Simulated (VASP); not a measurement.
A run of VASP 6.6.1 is set up as follows.

INCAR

```
PREC = Accurate
ENCUT = 520
EDIFF = 1E-6
ISMEAR = -1
SIGMA = 0.06122561905347299
LREAL = False
LASPH = True
NELM = 100
ALGO = Normal
ISIF = 2
LWAVE = False
LCHARG = True
GGA = PE
LELF = True
LVHAR = True
NBANDS = 45
```

The input KPOINTS:

```
regular mesh
0
Gamma
  12 12 12
```

The input POSCAR:

```
Fe2O3
1.0
    4.4956486089      0.0000000000      0.0000000000
    0.0000000000      4.4956486089      0.0000000000
    0.0000000000      0.0000000000      4.4956486089
Fe O
4 6
Direct
    0.2500000000      0.2500000000      0.2500000000
    0.7500000000      0.7500000000      0.2500000000
    0.7500000000      0.2500000000      0.7500000000
    0.2500000000      0.7500000000      0.7500000000
    0.5000000000      0.0000000000      0.0000000000
    0.0000000000      0.5000000000      0.0000000000
    0.0000000000      0.0000000000      0.5000000000
    0.5000000000      0.5000000000      0.0000000000
    0.5000000000      0.0000000000      0.5000000000
    0.0000000000      0.5000000000      0.5000000000
```

Potentials or basis: VASP PAW PBE potentials, release 64 (Fe, O).

Command:

```sh
$ cat potpaw_PBE.64/Fe/POTCAR potpaw_PBE.64/O/POTCAR > POTCAR
$ mpirun -np 1 vasp_std > vasp.out
```

Task: Estimate the band gap on the k mesh.

Result: Zero (bands 34 and 35 overlap by 0.35 eV).

Task: Estimate the pressure.

Result: 1.5 GPa.

Caveat: the run has no spin polarisation; semilocal functionals often make such compounds metallic where correlation or magnetic order opens a gap, which also shifts bond lengths. With open d or f shells a metallic result of PBE can be an artefact of self-interaction; +U or a hybrid may open a gap.

The PBE single point behind this (10 atoms in its input) took 2.9 min on one MPI rank of Intel Xeon 6975P-C (Granite Rapids). The host was shared with other jobs.
